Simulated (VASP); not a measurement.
# CdSe (Cmc2_1) in VASP: single point with PBEsol

Aim: the single point of CdSe with PBEsol.

Everything below comes from runs of VASP 6.6.1. Logs are shortened: lines on timing, memory, paths and dates and some standing lists are left out, and cuts for length are marked.

## (1) The cell of the first run

Symmetry: Cmc2_1, No. 36, orthorhombic system. Conventional cell: a = 4.161 Å, b = 7.656 Å, c = 6.787 Å, α = 90.00°, β = 90.00°, γ = 90.00°. Within 3.4 Å of Cd (site symmetry m) lie 4 Se at 2.56 to 2.69 Å. Within 3.4 Å of Se (site symmetry m) lie 4 Cd at 2.56 to 2.69 Å.

## (2) Single point, PBEsol

File INCAR:

```
SYSTEM = CdSe
PREC = Accurate ; ENCUT = 500
EDIFF = 1E-6 ; ISMEAR = 0
SIGMA = 0.1 ; LREAL = .False.
LASPH = .True. ; NELM = 120
ALGO = Normal ; ISIF = 2
LWAVE = .False. ; LCHARG = .False.
GGA = PS ; NBANDS = 46
GGA_COMPAT = .False.
```

File KPOINTS:

```
Automatic mesh
0
Gamma
  4 4 4
  0 0 0
```

File POSCAR:

```
CdSe
1.0
    4.1608655538      0.0000000000      0.0000000000
    0.0000000000      6.7867482235      0.0000000000
    0.0000000000      0.0000000000      7.6556575446
Cd Se
4 4
Direct
    0.5000000000      0.0000000000      0.0000000000
    1.0000000000      0.5000000000      0.1666680000
    1.0000000000      0.0000000000      0.5000041000
    0.5000000000      0.5000000000      0.6666587000
    0.5000000000      0.6230000000      0.0000000000
    1.0000000000      0.1230000000      0.1666680000
    1.0000000000      0.6230000000      0.5000041000
    0.5000000000      0.1230000000      0.6666587000
```

Potentials or basis: VASP PAW PBE potentials, release 64 (Cd, Se).

On the command line:

```bash
$ cat potpaw_PBE.64/Cd/POTCAR potpaw_PBE.64/Se/POTCAR > POTCAR
$ mpirun -np 1 vasp_std > vasp.out
```

OUTCAR:

```text
SYSTEM = CdSe
   PREC = Accurate
   ENCUT = 500
   EDIFF = 1E-6
   ISMEAR = 0
   LREAL = .False.
   LASPH = .True.
   NELM = 120
   ISIF = 2
   GGA = PS

 ion  position               nearest neighbor table
   1  0.500  0.000  0.000-   5 2.56   6 2.58   6 2.58   8 2.69
   2  0.000  0.500  0.167-   6 2.56   5 2.58   5 2.58   7 2.68
   3  0.000  0.000  0.500-   7 2.56   8 2.58   8 2.58   6 2.68
   4  0.500  0.500  0.667-   8 2.56   7 2.58   7 2.58   5 2.69
   5  0.500  0.623  0.000-   1 2.56   2 2.58   2 2.58   4 2.69
   6  0.000  0.123  0.167-   2 2.56   1 2.58   1 2.58   3 2.68
   7  0.000  0.623  0.500-   3 2.56   4 2.58   4 2.58   2 2.68
   8  0.500  0.123  0.667-   4 2.56   3 2.58   3 2.58   1 2.69

  LATTYP: Found a simple orthorhombic cell.
 ALAT       =     4.1608655538
 B/A-ratio  =     1.6310904872
 C/A-ratio  =     1.8399194700

  Lattice vectors:

 A1 = (   4.1608655538,   0.0000000000,   0.0000000000)
 A2 = (   0.0000000000,   6.7867482235,   0.0000000000)
 A3 = (   0.0000000000,   0.0000000000,   7.6556575446)

Analysis of symmetry for initial positions (statically):
=====================================================================
 Subroutine PRICEL returns:
 Original cell was already a primitive cell.

 Routine SETGRP: Setting up the symmetry group for a
 simple orthorhombic supercell.

 Subroutine GETGRP returns: Found  4 space group operations
 (whereof  2 operations were pure point group operations)
 out of a pool of  8 trial point group operations.

The static configuration has the point symmetry C_1h.
 The point group associated with its full space group is C_2v.

Analysis of symmetry for dynamics (positions and initial velocities):
=====================================================================
 Subroutine PRICEL returns:
 Original cell was already a primitive cell.

 Routine SETGRP: Setting up the symmetry group for a
 simple orthorhombic supercell.

 Subroutine GETGRP returns: Found  4 space group operations
 (whereof  2 operations were pure point group operations)
 out of a pool of  8 trial point group operations.

The dynamic configuration has the point symmetry C_1h.
 The point group associated with its full space group is C_2v.

 Subroutine INISYM returns: Found  4 space group operations
 (whereof  2 operations are pure point group operations),
 and found     1 'primitive' translations

----------------------------------------------------------------------------------------

                                     Primitive cell

  volume of cell :     216.1862

[... 108 lines left out ...]
   POTIM  = 0.5000    time-step for ionic-motion
   TEBEG  =    0.0;   TEEND  =   0.0 temperature during run
   PSTRESS=    0.0 pullay stress
   NELECT =      72.0000    total number of electrons
   NUPDOWN=      -1.0000    fix difference up-down
   EMIN   =  10.00;   EMAX   =-10.00  energy-range for DOS
   EFERMI =   0.00;   METHOD = LEGACY
   ISMEAR =     0;   SIGMA  =   0.10  broadening in eV -4-tet -1-fermi 0-gaus
   EFERMI_NEDOS =   21; number of points for ismear=-14 and -15
   IALGO  =     38    algorithm
   IMIX   =      4    mixing-type and parameters
     AMIX     =   0.40;   BMIX     =  1.00
     AMIX_MAG =   1.60;   BMIX_MAG =  1.00
  volume/ion in A,a.u.               =      27.02       182.36
  Fermi-wavevector in a.u.,A,eV,Ry     =   1.134775  2.144413 17.520411  1.287714
  Thomas-Fermi vector in A             =   2.271479
   LORBIT       =      0    0 simple, 1 ext, 2 COOP (PROOUT), +10 PAW based schemes
   GGA     = PS    functional components
   LHFCALC =     F    Hartree Fock is set to
   AEXX    =    0.0000 exact exchange contribution
   IVDW    =     0    specifies the selected vdW correction
   LEPSILON=     F    determine dielectric tensor
   LRPA    =     F    only Hartree local field effects (RPA)
 non-spin polarized calculation
 Gauss-broadening in eV      SIGMA  =   0.10
  energy-cutoff  :      500.00
  volume of cell :      216.19
 maximum number of plane-waves:      5516
   NGX = 15   NGY = 25   NGZ = 27

 number of electron      71.9999993 magnetization

 Free energy of the ion-electron system (eV)
  ---------------------------------------------------
  ext. energy  EPLUGINS =         0.00000000
  ---------------------------------------------------
  free energy    TOTEN  =       -24.44675565 eV

  energy without entropy =      -24.44675437  energy(sigma->0) =      -24.44675501

 E-fermi :   1.4978     XC(G=0):  -9.2713

 val. band max:        1.2288192134   @ k =   0.0000   0.0000   0.0000
 cond. band min:       1.7667160341   @ k =   0.0000   0.0000   0.0000
 fundamental gap:      0.5378968208
 Fermi energy:         1.4978326216

 k-point     1 :       0.0000    0.0000    0.0000
  band No.  band energies     occupation
      1     -11.7231      2.00000
      2     -11.3559      2.00000
      3     -11.2721      2.00000
      4     -11.1794      2.00000
      5      -6.9377      2.00000
      6      -6.9097      2.00000
[... 1165 lines left out ...]
     45       7.7584      0.00000
     46       7.7585      0.00000

 [... further k-points ...]

------------------------ aborting loop because EDIFF is reached ----------------------------------------

  FORCE on cell =-STRESS in cart. coord.  units (eV):
  Direction    XX          YY          ZZ          XY          YZ          ZX
  --------------------------------------------------------------------------------------
  -------------------------------------------------------------------------------------
  Total        5.9175940      6.5200140     -0.3988023      0.0000000      0.0000000      0.0000000
  in kB       43.8558801     48.3204749     -2.9555640      0.0000000      0.0000000      0.0000000
  external PRESSURE =      29.7402637 kB  Pullay stress =       0.0000000 kB

 VOLUME and BASIS-vectors are now :
 -----------------------------------------------------------------------------
  energy-cutoff  :      500.00
  volume of cell :      216.19
      direct lattice vectors                 reciprocal lattice vectors
     4.160865554  0.000000000  0.000000000     0.240334610  0.000000000  0.000000000
     0.000000000  6.786748224  0.000000000     0.000000000  0.147345970  0.000000000
     0.000000000  0.000000000  7.655657545     0.000000000  0.000000000  0.130622353

 POSITION                                       TOTAL-FORCE (eV/Angst)
 -----------------------------------------------------------------------------------
      2.08043      0.00000      0.00000         0.000000      0.216713     -0.341162
      0.00000      3.39337      1.27595         0.000000      0.216713      0.341162
      0.00000      0.00000      3.82786         0.000000      0.216566     -0.341472
      2.08043      3.39337      5.10371         0.000000      0.216566      0.341472
      2.08043      4.22814      0.00000         0.000000     -0.216712     -0.421869
      0.00000      0.83477      1.27595         0.000000     -0.216712      0.421869
      0.00000      4.22814      3.82786         0.000000     -0.216567     -0.422231
      2.08043      0.83477      5.10371         0.000000     -0.216567      0.422231
 -----------------------------------------------------------------------------------
    total drift:                                0.000000      0.000668     -0.029117

  FREE ENERGIE OF THE ION-ELECTRON SYSTEM (eV)
  ---------------------------------------------------
  free  energy   TOTEN  =       -24.4467556535 eV

  energy  without entropy=      -24.4467543741  energy(sigma->0) =      -24.44675501
```

OSZICAR:

```text
N       E                     dE             d eps       ncg     rms          rms(c)
DAV:   1     0.498307828237E+03    0.49831E+03   -0.33535E+04  2484   0.138E+03
DAV:   2     0.479112056764E+01   -0.49352E+03   -0.47912E+03  2740   0.346E+02
DAV:   3    -0.256575777332E+02   -0.30449E+02   -0.30284E+02  2920   0.841E+01
DAV:   4    -0.259898519351E+02   -0.33227E+00   -0.33186E+00  2822   0.820E+00
DAV:   5    -0.259927237917E+02   -0.28719E-02   -0.28716E-02  2856   0.720E-01    0.132E+01
DAV:   6    -0.245312684137E+02    0.14615E+01   -0.31603E+00  3010   0.142E+01    0.103E+01
DAV:   7    -0.244608420836E+02    0.70426E-01   -0.13126E+00  2684   0.460E+00    0.388E+00
DAV:   8    -0.244479299095E+02    0.12912E-01   -0.18014E-01  2682   0.338E+00    0.624E-01
DAV:   9    -0.244466768785E+02    0.12530E-02   -0.23871E-02  2774   0.144E+00    0.229E-01
DAV:  10    -0.244466199375E+02    0.56941E-04   -0.16737E-03  2700   0.366E-01    0.898E-02
DAV:  11    -0.244467872764E+02   -0.16734E-03   -0.56639E-04  2660   0.133E-01    0.543E-02
DAV:  12    -0.244467524317E+02    0.34845E-04   -0.27054E-04  2850   0.136E-01    0.166E-02
DAV:  13    -0.244467588025E+02   -0.63708E-05   -0.34789E-05  2686   0.260E-02    0.120E-02
DAV:  14    -0.244467550232E+02    0.37793E-05   -0.17408E-05  2818   0.275E-02    0.450E-03
DAV:  15    -0.244467556535E+02   -0.63024E-06   -0.26221E-06  2216   0.764E-03
   1 F= -.24446756E+02 E0= -.24446755E+02  d E =-.127934E-05
```

stdout:

```text
POSCAR found type information on POSCAR CdSe
 POSCAR found :  2 types and       8 ions
 scaLAPACK will be used
 -----------------------------------------------------------------------------
|                                                                             |
|                                                                             |
|     You enforced a specific xc type in the INCAR file but a different       |
|     I HOPE YOU KNOW WHAT YOU ARE DOING!                                     |
|                                                                             |
 -----------------------------------------------------------------------------

 LDA part: xc-table for (Slater+PW92), standard interpolation
 POSCAR, INCAR and KPOINTS ok, starting setup
 FFT: planning ... GRIDC
 FFT: planning ... GRID_SOFT
 FFT: planning ... GRID
 WAVECAR not read
 entering main loop
```

It took 4 min on 1 thread of Oxide Virtual Turin-like, shared host; peak memory 0.36 GiB.

Results:

```yaml
Free_energy: -24.4468 eV
Pressure: 3.0 GPa
Largest_force: 0.475 eV/Å
Band_gap_on_the_k_mesh: 0.54 eV
```

Forces in eV/Å, atoms in the order of the input:
```
Cd   0.000  0.217 -0.341
Cd   0.000  0.217  0.341
Cd   0.000  0.217 -0.341
Cd   0.000  0.217  0.341
Se   0.000 -0.217 -0.422
Se   0.000 -0.217  0.422
Se   0.000 -0.217 -0.422
Se   0.000 -0.217  0.422
```

Stress tensor (GPa, compression positive):
```
 4.39  0.00  0.00
 0.00  4.83  0.00
 0.00  0.00 -0.30
```

Caveat: the stress differs along the axes, from -0 to 5 GPa; semilocal functionals underestimate gaps, and a narrow one can read as zero; the PAW data sets were made with another functional, which shifts forces and pressure a little.
